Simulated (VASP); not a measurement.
# BaZr2 (P6_3/mmc) in VASP: a series of runs

BaZr2 is run at these levels: PBE; tasks: single point.

All numbers are computed with VASP 6.6.1; they aren't measurements. Logs are shortened: lines on timing, memory, paths and dates and some standing lists are left out, and cuts for length are marked.

### Step 1. The cell of the first run

The structure is hexagonal, space group P6_3/mmc (No. 194). Conventional cell: a = 3.403 Å, b = 3.403 Å, c = 17.631 Å, α = 90.00°, β = 90.00°, γ = 120.00°. Within 4.5 Å of Ba (site symmetry -6m2) lie 6 Ba at 3.40 Å and 6 Zr at 3.78 Å. Zr (site symmetry 3m) has 9 Zr at 3.07 to 3.40 Å and 3 Ba at 3.78 Å within 4.0 Å.

### Step 2. Single point, PBE

Contents of INCAR:

```
PREC = Accurate
ENCUT = 520
EDIFF = 1E-6
ISMEAR = 0
SIGMA = 0.1
LREAL = False
LASPH = True
NELM = 80
ALGO = Fast
ISIF = 2
LWAVE = False
LCHARG = False
GGA = PE
NBANDS = 43
```

Contents of KPOINTS:

```
Automatic mesh
0
Gamma
  6 6 2
```

Contents of POSCAR:

```
BaZr2
1.0
    3.4028130378      0.0000000000      0.0000000000
   -1.7014065189      2.9469225351      0.0000000000
    0.0000000000      0.0000000000     17.6313455931
Ba Zr
2 4
Direct
    0.3333333333      0.6666666667      0.2500000000
    0.6666666667      0.3333333333      0.7500000000
    0.3333333333      0.6666666667      0.5667356319
    0.6666666667      0.3333333333      0.0667356319
    0.3333333333      0.6666666667      0.9332643681
    0.6666666667      0.3333333333      0.4332643681
```

Potentials or basis: VASP PAW PBE potentials, release 64 (Ba_sv, Zr_sv).

Command:

```sh
cat potpaw_PBE.64/Ba_sv/POTCAR potpaw_PBE.64/Zr_sv/POTCAR > POTCAR
mpirun -np 1 vasp_std > vasp.out
```

OUTCAR:

```text
PREC = Accurate
   ENCUT = 520
   EDIFF = 1E-6
   ISMEAR = 0
   LREAL = False
   LASPH = True
   NELM = 80
   ISIF = 2
   GGA = PE

 ion  position               nearest neighbor table
   1  0.333  0.667  0.250-   4 3.78   6 3.78   4 3.78   6 3.78   4 3.78   6 3.78
   2  0.667  0.333  0.750-   3 3.78   5 3.78   3 3.78   5 3.78   3 3.78   5 3.78
   3  0.333  0.667  0.567-   6 3.07   6 3.07   6 3.07   2 3.78   2 3.78   2 3.78
   4  0.667  0.333  0.067-   5 3.07   5 3.07   5 3.07   1 3.78   1 3.78   1 3.78
   5  0.333  0.667  0.933-   4 3.07   4 3.07   4 3.07   2 3.78   2 3.78   2 3.78
   6  0.667  0.333  0.433-   3 3.07   3 3.07   3 3.07   1 3.78   1 3.78   1 3.78

  LATTYP: Found a hexagonal cell.
 ALAT       =     3.4028130378
 C/A-ratio  =     5.1814029737

  Lattice vectors:

 A1 = (   3.4028130378,   0.0000000000,   0.0000000000)
 A2 = (  -1.7014065189,   2.9469225351,   0.0000000000)
 A3 = (   0.0000000000,   0.0000000000,  17.6313455931)

Analysis of symmetry for initial positions (statically):
=====================================================================
 Subroutine PRICEL returns:
 Original cell was already a primitive cell.

 Routine SETGRP: Setting up the symmetry group for a
 hexagonal supercell.

 Subroutine GETGRP returns: Found 24 space group operations
 (whereof 12 operations were pure point group operations)
 out of a pool of 24 trial point group operations.

The static configuration has the point symmetry D_3d.
 The point group associated with its full space group is D_6h.

Analysis of symmetry for dynamics (positions and initial velocities):
=====================================================================
 Subroutine PRICEL returns:
 Original cell was already a primitive cell.

 Routine SETGRP: Setting up the symmetry group for a
 hexagonal supercell.

 Subroutine GETGRP returns: Found 24 space group operations
 (whereof 12 operations were pure point group operations)
 out of a pool of 24 trial point group operations.

The dynamic configuration has the point symmetry D_3d.
 The point group associated with its full space group is D_6h.

 Subroutine INISYM returns: Found 24 space group operations
 (whereof 12 operations are pure point group operations),
 and found     1 'primitive' translations

----------------------------------------------------------------------------------------

                                     Primitive cell

  volume of cell :     176.8041

  direct lattice vectors                    reciprocal lattice vectors
     3.402813038  0.000000000  0.000000000     0.293874506  0.169668525  0.000000000
    -1.701406519  2.946922535  0.000000000     0.000000000  0.339337050  0.000000000
     0.000000000  0.000000000 17.631345593     0.000000000  0.000000000  0.056717169

  length of vectors
     3.402813038  3.402813038 17.631345593     0.339337050  0.339337050  0.056717169

  position of ions in fractional coordinates (direct lattice)
     0.333333333  0.666666667  0.250000000
     0.666666667  0.333333333  0.750000000
     0.333333333  0.666666667  0.566735632
     0.666666667  0.333333333  0.066735632
     0.333333333  0.666666667  0.933264368
     0.666666667  0.333333333  0.433264368

  ion indices of the primitive-cell ions
   primitive index   ion index
                 1           1
                 2           2
                 3           3
                 4           4
                 5           5
                 6           6

----------------------------------------------------------------------------------------

 KPOINTS: Automatic mesh

Automatic generation of k-mesh.
 Grid dimensions read from file:
 generate k-points for:    6    6    2

 Generating k-lattice:

  Cartesian coordinates                     Fractional coordinates (reciprocal lattice)
     0.048979084  0.028278088  0.000000000     0.166666667  0.000000000  0.000000000
     0.000000000  0.056556175  0.000000000     0.000000000  0.166666667  0.000000000
     0.000000000  0.000000000  0.028358584     0.000000000  0.000000000  0.500000000

  Length of vectors
     0.056556175  0.056556175  0.028358584

  Shift w.r.t. Gamma in fractional coordinates (k-lattice)
     0.000000000  0.000000000  0.000000000

 Subroutine IBZKPT returns following result:
 ===========================================

 Found     14 irreducible k-points:

 Following reciprocal coordinates:
            Coordinates               Weight
  0.000000  0.000000  0.000000      1.000000
  0.166667  0.000000  0.000000      6.000000
  0.333333  0.000000  0.000000      6.000000
  0.500000  0.000000  0.000000      3.000000
  0.166667  0.166667  0.000000      6.000000
  0.333333  0.166667  0.000000     12.000000
  0.333333  0.333333  0.000000      2.000000
  0.000000  0.000000  0.500000      1.000000
  0.166667  0.000000  0.500000      6.000000
  0.333333  0.000000  0.500000      6.000000
  0.500000  0.000000  0.500000      3.000000
  0.166667  0.166667  0.500000      6.000000
  0.333333  0.166667  0.500000     12.000000
  0.333333  0.333333  0.500000      2.000000
   k-points           NKPTS =     14   k-points in BZ     NKDIM =     14   number of bands    NBANDS=     43
   number of dos      NEDOS =    301   number of ions     NIONS =      6
   total plane-waves  NPLWV = 109760
   dimension x,y,z NGX =    28 NGY =   28 NGZ =  140
   dimension x,y,z NGXF=    56 NGYF=   56 NGZF=  280
   ions per type =               2   4
   NGX,Y,Z   is equivalent  to a cutoff of  13.68, 13.68, 13.20 a.u.
   NGXF,Y,Z  is equivalent  to a cutoff of  27.36, 27.36, 26.40 a.u.
 SYSTEM =  unknown system
   PREC   = accura    normal or accurate (medium, high low for compatibility)
   ISTART =      0    job   : 0-new  1-cont  2-samecut
   ICHARG =      2    charge: 1-file 2-atom 10-const
   ISPIN  =      1    spin polarized calculation?
   LNONCOLLINEAR =      F non collinear calculations
   LSORBIT =      F    spin-orbit coupling
   LASPH  =      T    aspherical Exc in radial PAW
   ENCUT  =  520.0 eV  38.22 Ry    6.18 a.u.   6.33  6.33 32.78*2*pi/ulx,y,z
   NELM   =     80;   NELMIN=  2; NELMDL= -5     # of ELM steps
   EDIFF  = 0.1E-05   stopping-criterion for ELM
   LREAL  =      F    real-space projection
   EDIFFG = 0.1E-04   stopping-criterion for IOM
   NSW    =      0    number of steps for IOM
   IBRION =     -1    ionic relax: 0-MD 1-quasi-New 2-CG
   NFREE  =      0    steps in history (QN), initial steepest desc. (CG)
   ISIF   =      2    stress and relaxation
   ISYM   =      2    0-nonsym 1-usesym 2-fastsym
   POTIM  = 0.5000    time-step for ionic-motion
   TEBEG  =    0.0;   TEEND  =   0.0 temperature during run
   PSTRESS=    0.0 pullay stress
   NELECT =      68.0000    total number of electrons
   NUPDOWN=      -1.0000    fix difference up-down
   EMIN   =  10.00;   EMAX   =-10.00  energy-range for DOS
   EFERMI =   0.00;   METHOD = LEGACY
   ISMEAR =     0;   SIGMA  =   0.10  broadening in eV -4-tet -1-fermi 0-gaus
   EFERMI_NEDOS =   21; number of points for ismear=-14 and -15
   IALGO  =     68    algorithm
   IMIX   =      4    mixing-type and parameters
     AMIX     =   0.40;   BMIX     =  1.00
     AMIX_MAG =   1.60;   BMIX_MAG =  1.00
  volume/ion in A,a.u.               =      29.47       198.86
  Fermi-wavevector in a.u.,A,eV,Ry     =   1.190548  2.249810 19.284972  1.417405
  Thomas-Fermi vector in A             =   2.326631
   LORBIT       =      0    0 simple, 1 ext, 2 COOP (PROOUT), +10 PAW based schemes
   GGA     = PE    functional components
   LHFCALC =     F    Hartree Fock is set to
   AEXX    =    0.0000 exact exchange contribution
   IVDW    =     0    specifies the selected vdW correction
   LEPSILON=     F    determine dielectric tensor
   LRPA    =     F    only Hartree local field effects (RPA)
 non-spin polarized calculation
 RMM-DIIS sequential band-by-band and
 Gauss-broadening in eV      SIGMA  =   0.10
  energy-cutoff  :      520.00
  volume of cell :      176.80
 maximum number of plane-waves:      4783
 NGX is ok and might be reduce to    28

 number of electron      68.0000000 magnetization

 Free energy of the ion-electron system (eV)
  ---------------------------------------------------
  ext. energy  EPLUGINS =         0.00000000
  ---------------------------------------------------
  free energy    TOTEN  =       -35.14673947 eV

  energy without entropy =      -35.11606631  energy(sigma->0) =      -35.13140289

 E-fermi :   6.2089     XC(G=0): -10.0912

 val. band max:        6.1844823714   @ k =   0.3333   0.3333   0.5000
 cond. band min:       6.2304366016   @ k =   0.1667   0.0000   0.0000
 fundamental gap:      0.0459542302
 Fermi energy:         6.2088855000

 k-point     1 :       0.0000    0.0000    0.0000
  band No.  band energies     occupation
      1     -42.8864      2.00000
      2     -42.8864      2.00000
      3     -42.7726      2.00000
      4     -42.7726      2.00000
      5     -22.4562      2.00000
      6     -22.4546      2.00000
[... 35 lines left out ...]
     42       8.7894      0.00000
     43       8.8693      0.00000

 k-point     2 :       0.1667    0.0000    0.0000
  band No.  band energies     occupation
      1     -42.8690      2.00000
      2     -42.8690      2.00000
      3     -42.7685      2.00000
      4     -42.7685      2.00000
      5     -22.3176      2.00000
      6     -22.3164      2.00000
[... 35 lines left out ...]
     42       7.5102      0.00000
     43       8.1696      0.00000

 k-point     3 :       0.3333    0.0000    0.0000
  band No.  band energies     occupation
      1     -42.8300      2.00000
      2     -42.8300      2.00000
      3     -42.7643      2.00000
      4     -42.7643      2.00000
      5     -22.0199      2.00000
      6     -22.0197      2.00000
[... 35 lines left out ...]
     42       7.6098      0.00000
     43       8.0485      0.00000

 k-point     4 :       0.5000    0.0000    0.0000
  band No.  band energies     occupation
      1     -42.8051      2.00000
      2     -42.8050      2.00000
      3     -42.7675      2.00000
      4     -42.7675      2.00000
      5     -21.8597      2.00000
      6     -21.8589      2.00000
[... 403 lines left out ...]
     42       7.6741      0.00000
     43       7.7430      0.00000

 k-point    13 :       0.3333    0.1667    0.5000
  band No.  band energies     occupation
      1     -42.8052      2.00000
      2     -42.8052      2.00000
      3     -42.7674      2.00000
      4     -42.7674      2.00000
      5     -21.8609      2.00000
      6     -21.8609      2.00000
[... 35 lines left out ...]
     42       7.2538      0.00000
     43       8.3915      0.00000

 k-point    14 :       0.3333    0.3333    0.5000
  band No.  band energies     occupation
      1     -42.7809      2.00000
      2     -42.7809      2.00000
      3     -42.7809      2.00000
      4     -42.7809      2.00000
      5     -21.7793      2.00000
      6     -21.7793      2.00000
[... 35 lines left out ...]
     42       8.1546      0.00000
     43       8.3542      0.00000

------------------------ aborting loop because EDIFF is reached ----------------------------------------

  FORCE on cell =-STRESS in cart. coord.  units (eV):
  Direction    XX          YY          ZZ          XY          YZ          ZX
  --------------------------------------------------------------------------------------
  -------------------------------------------------------------------------------------
  Total        0.5782459      0.5782459      0.3429447      0.0000000      0.0000000      0.0000000
  in kB        5.2399949      5.2399949      3.1077242      0.0000000      0.0000000      0.0000000
  external PRESSURE =       4.5292380 kB  Pullay stress =       0.0000000 kB

 VOLUME and BASIS-vectors are now :
 -----------------------------------------------------------------------------
  energy-cutoff  :      520.00
  volume of cell :      176.80
      direct lattice vectors                 reciprocal lattice vectors
     3.402813038  0.000000000  0.000000000     0.293874506  0.169668525  0.000000000
    -1.701406519  2.946922535  0.000000000     0.000000000  0.339337050  0.000000000
     0.000000000  0.000000000 17.631345593     0.000000000  0.000000000  0.056717169

 POSITION                                       TOTAL-FORCE (eV/Angst)
 -----------------------------------------------------------------------------------
     -0.00000      1.96462      4.40784         0.000000      0.000000      0.000000
      1.70141      0.98231     13.22351         0.000000      0.000000      0.000000
     -0.00000      1.96462      9.99231         0.000000      0.000000     -0.016005
      1.70141      0.98231      1.17664        -0.000000     -0.000000     -0.016005
     -0.00000      1.96462     16.45471         0.000000      0.000000      0.016005
      1.70141      0.98231      7.63903        -0.000000     -0.000000      0.016005
 -----------------------------------------------------------------------------------
    total drift:                                0.000000     -0.000000      0.000000

  FREE ENERGIE OF THE ION-ELECTRON SYSTEM (eV)
  ---------------------------------------------------
  free  energy   TOTEN  =       -35.1467394715 eV

  energy  without entropy=      -35.1160663133  energy(sigma->0) =      -35.13140289
```

Wall time 16 min (1 thread of Oxide Virtual Turin-like, shared host); peak memory 0.34 GiB.

What came out:

```
Free energy            : -35.1467 eV
Pressure               : 0.5 GPa
Largest force          : 0.016 eV/Å
Band gap on the k mesh : zero (bands 34 and 35 overlap by 0.95 eV)
```

Forces on the atoms (eV/Å):
```
Ba   0.000  0.000  0.000
Ba   0.000  0.000  0.000
Zr   0.000  0.000 -0.016
Zr   0.000  0.000 -0.016
Zr   0.000  0.000  0.016
Zr   0.000  0.000  0.016
```

Levels at points of the mesh, in eV from the Fermi level:
```
           k point  band 30  band 31  band 32  band 33  band 34  band 35  band 36  band 37  band 38  band 39
(0.00, 0.00, 0.00)    -1.32     0.13     0.26     0.41     0.63     0.63     0.65     0.65     0.75     0.76
(0.50, 0.00, 0.00)    -1.51    -1.38    -1.25    -0.80    -0.56    -0.28     0.35     0.69     0.78     0.84
(0.00, 0.00, 0.50)    -1.53     0.12     0.12     0.64     0.64     0.64     0.64     0.77     0.77     0.77
(0.50, 0.00, 0.50)    -1.67    -1.04    -1.04    -0.89    -0.89    -0.06    -0.06     0.73     0.73     1.26
```

Caveat: spin-orbit coupling is left out, which moves the levels of the heavy elements.

### Step 3. Single point, PBE

This run uses another cell than the first one, of 21.97 Å³/atom.

Contents of INCAR:

```
PREC = Accurate ; ENCUT = 520
EDIFF = 1E-7 ; ISMEAR = 0
SIGMA = 0.1 ; LREAL = False
LASPH = True ; NELM = 60
ALGO = Normal ; ISIF = 2
LWAVE = False ; LCHARG = True
GGA = PE ; LELF = True
LVHAR = True ; NBANDS = 43
```

KPOINTS is that of step 2.

Contents of POSCAR:

```
BaZr2
1.0
    3.3948509874      0.0000000000      0.0000000000
   -1.6974254937      2.9400271971      0.0000000000
    0.0000000000      0.0000000000     13.2045782162
Ba Zr
2 4
Direct
    0.3333333333      0.6666666667      0.2500000000
    0.6666666667      0.3333333333      0.7500000000
    0.3333333333      0.6666666667      0.6275000000
    0.6666666667      0.3333333333      0.1275000000
    0.3333333333      0.6666666667      0.8725000000
    0.6666666667      0.3333333333      0.3725000000
```

Potentials or basis: VASP PAW PBE potentials, release 64 (Ba_sv, Zr_sv).

Command:

```sh
cat potpaw_PBE.64/Ba_sv/POTCAR potpaw_PBE.64/Zr_sv/POTCAR > POTCAR
mpirun -np 1 vasp_std > vasp.out
```

It took 4.1 min on 1 thread of Oxide Virtual Turin-like, shared host; peak memory 0.25 GiB.

The run converged. Its results:

```yaml
Free_energy: -20.9348 eV
Pressure: 40.1 GPa
Largest_force: 6.468 eV/Å
Band_gap_on_the_k_mesh: zero (bands 34 and 35 overlap by 1.79 eV)
```

Forces on the atoms (eV/Å):
```
Ba   0.000  0.000  0.000
Ba   0.000  0.000  0.000
Zr   0.000  0.000 -6.468
Zr   0.000  0.000 -6.468
Zr   0.000  0.000  6.468
Zr   0.000  0.000  6.468
```

Stress tensor (GPa, compression positive):
```
43.72  0.00  0.00
 0.00 43.72  0.00
 0.00  0.00 32.71
```

Levels at points of the mesh, in eV from the Fermi level:
```csv
k point,band 31,band 32,band 33,band 34,band 35,band 36,band 37,band 38
"(0.00, 0.00, 0.00)",-1.51,-1.51,-1.32,-1.32,-1.23,-1.23,-1.19,-0.58
"(0.50, 0.00, 0.00)",-0.57,-0.05,0.21,0.52,0.83,1.04,2.32,2.50
"(0.00, 0.00, 0.50)",-1.57,-1.57,-1.28,-1.28,-1.28,-1.28,-0.75,-0.75
"(0.50, 0.00, 0.50)",-0.17,-0.17,0.07,0.07,1.11,1.11,2.50,2.50
```

Caveat: the stress differs along the axes, from 33 to 44 GPa; spin-orbit coupling is left out, which moves the levels of the heavy elements; forces of over 1 eV/Å act on the atoms, so gaps and moduli don't describe the material at rest.

### Step 4. Single point, PBE

Contents of INCAR:

```
SYSTEM = BaZr2
PREC = Accurate
ENCUT = 520
EDIFF = 1E-6
ISMEAR = 0
SIGMA = 0.1
LREAL = .False.
LASPH = .True.
NELM = 100
ALGO = Fast
ISIF = 2
LWAVE = .False.
LCHARG = .False.
GGA = PE
NBANDS = 43
```

Contents of KPOINTS:

```
regular mesh
0
Gamma
  12 12 2
  0 0 0
```

Contents of POSCAR:

```
BaZr2
1.0
    3.4008951125      0.0000000000      0.0000000000
   -1.7004475562      2.9452615630      0.0000000000
    0.0000000000      0.0000000000     17.6319106000
Ba Zr
2 4
Direct
    0.3333333333      0.6666666667      0.2500000000
    0.6666666667      0.3333333333      0.7500000000
    0.3333333333      0.6666666667      0.5667067723
    0.6666666667      0.3333333333      0.0667067723
    0.3333333333      0.6666666667      0.9332932277
    0.6666666667      0.3333333333      0.4332932277
```

Command:

```sh
cat potpaw_PBE.64/Ba_sv/POTCAR potpaw_PBE.64/Zr_sv/POTCAR > POTCAR
mpirun -np 1 vasp_std > vasp.out
```

Run time: 65 min. Hardware: 1 thread of Oxide Virtual Turin-like, shared host; peak memory 0.44 GiB.

The run converged. Its results:

```yaml
Free_energy: -35.1503 eV
Pressure: 0.5 GPa
Largest_force: 0.026 eV/Å
Band_gap_on_the_k_mesh: zero (bands 34 and 35 overlap by 0.99 eV)
```

Forces on the atoms (eV/Å):
```
Ba   0.000  0.000  0.000
Ba   0.000  0.000  0.000
Zr   0.000  0.000 -0.026
Zr   0.000  0.000 -0.026
Zr   0.000  0.000  0.026
Zr   0.000  0.000  0.026
```

Stress tensor (GPa, compression positive):
```
0.61 0.00 0.00
0.00 0.61 0.00
0.00 0.00 0.43
```

Levels at points of the mesh, in eV from the Fermi level:
| k point | band 31 | band 32 | band 33 | band 34 | band 35 | band 36 | band 37 | band 38 |
| --- | --- | --- | --- | --- | --- | --- | --- | --- |
| (0.00, 0.00, 0.00) | 0.16 | 0.26 | 0.43 | 0.60 | 0.60 | 0.62 | 0.62 | 0.73 |
| (0.50, 0.00, 0.00) | -1.33 | -1.26 | -0.77 | -0.56 | -0.29 | 0.33 | 0.67 | 0.76 |
| (0.00, 0.00, 0.50) | 0.15 | 0.15 | 0.61 | 0.61 | 0.61 | 0.61 | 0.74 | 0.74 |
| (0.50, 0.00, 0.50) | -1.02 | -1.02 | -0.88 | -0.88 | -0.07 | -0.07 | 0.71 | 0.71 |

Caveat: spin-orbit coupling is left out, which moves the levels of the heavy elements.

### Step 5. Summary

| cell | k mesh | gap on the mesh (eV) | pressure (GPa) | largest force (eV/Å) |
| --- | --- | --- | --- | --- |
| a = 3.403, b = 3.403, c = 17.631 Å, angles 90.0, 90.0, 120.0°, 6 atoms, atomic positions A | 6 × 6 × 2 | none | 0.5 | 0.02 |
| a = 3.395, b = 3.395, c = 13.205 Å, angles 90.0, 90.0, 120.0°, 6 atoms, atomic positions B | 6 × 6 × 2 | none | 40.1 | 6.47 |
| a = 3.401, b = 3.401, c = 17.632 Å, angles 90.0, 90.0, 120.0°, 6 atoms, atomic positions A | 12 × 12 × 2 | none | 0.5 | 0.03 |

Alike in all rows: task single point; level PBE; potentials or basis VASP PAW PBE potentials, release 64 (Ba_sv, Zr_sv); no spin polarisation; cutoff (eV) 520; smearing gaussian 0.1 eV.

Caveats: spin-orbit coupling is left out, which moves the levels of the heavy elements; the stress differs along the axes, from 33 to 44 GPa (at least some runs); forces of over 1 eV/Å act on the atoms, so gaps and moduli don't describe the material at rest (at least some runs).

Absolute energies hang on the potentials; compare differences alone.

The gap in the log of VASP goes by the Fermi energy; the results here count the filled bands.